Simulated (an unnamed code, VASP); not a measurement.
## CN2O: VASP beside the unnamed code

```
CELL_PARAMETERS angstrom
7.74175 0.00000 0.00000
0.00000 7.74175 0.00000
0.00000 0.00000 7.74175
ATOMIC_POSITIONS crystal
N 0.98975 0.98375 0.95504
N 0.01667 0.93765 0.82420
N 0.99227 0.40450 0.71306
N 0.89466 0.37913 0.61406
N 0.85680 0.67381 0.29800
N 0.85182 0.60011 0.17754
N 0.44171 0.05588 0.75175
N 0.58237 0.05986 0.76494
O 0.41004 0.64593 0.89311
O 0.26085 0.81444 0.33928
O 0.27735 0.24548 0.13142
O 0.69318 0.16962 0.28227
C 0.48652 0.53143 0.84572
C 0.35023 0.69991 0.32720
C 0.18927 0.30031 0.23375
C 0.63787 0.05067 0.21898
```

Alike in both runs: functional r2SCAN; dispersion D3(BJ); k mesh 1 × 1 × 1; occupations fermi-dirac, width 0.05 eV; no spin polarisation.

The unnamed code relaxed the structure, and its values are those at the end. VASP's run is a single point on that final structure, the one shown.

```csv
,VASP,unnamed code
version,VASP 6.6.1,unnamed code
potentials or method,"VASP PAW PBE potentials, release 64 (N_h, O_h, C_h)","scalar-relativistic, plane waves, PAW"
plane-wave cutoff (eV),1100,500
valence electrons in the cell,80,80
```

The unnamed code gave:

| Property | Result |
| --- | --- |
| rms of the force components (eV/Å) | 0.099 |

Task: Which values does VASP return?

Result: rms of the force components (eV/Å): 0.113.

VASP's potentials were made for PBE, not for r2SCAN. The unnamed code's warnings: dispersion damping borrowed.

Run times:

- unnamed code: 218 s of wall time on 1 thread of an Arm Neoverse V2, started by `dft run input.yaml --threads 1 --pin off --max-ram 3072MiB --backend cpu --events-out ev --progress --plain --runs-dir out`.

Each run was timed once on a host shared with other jobs, which can slow it. The unnamed code's time covers its whole relaxation, of 13 steps. The unnamed code was a development build.
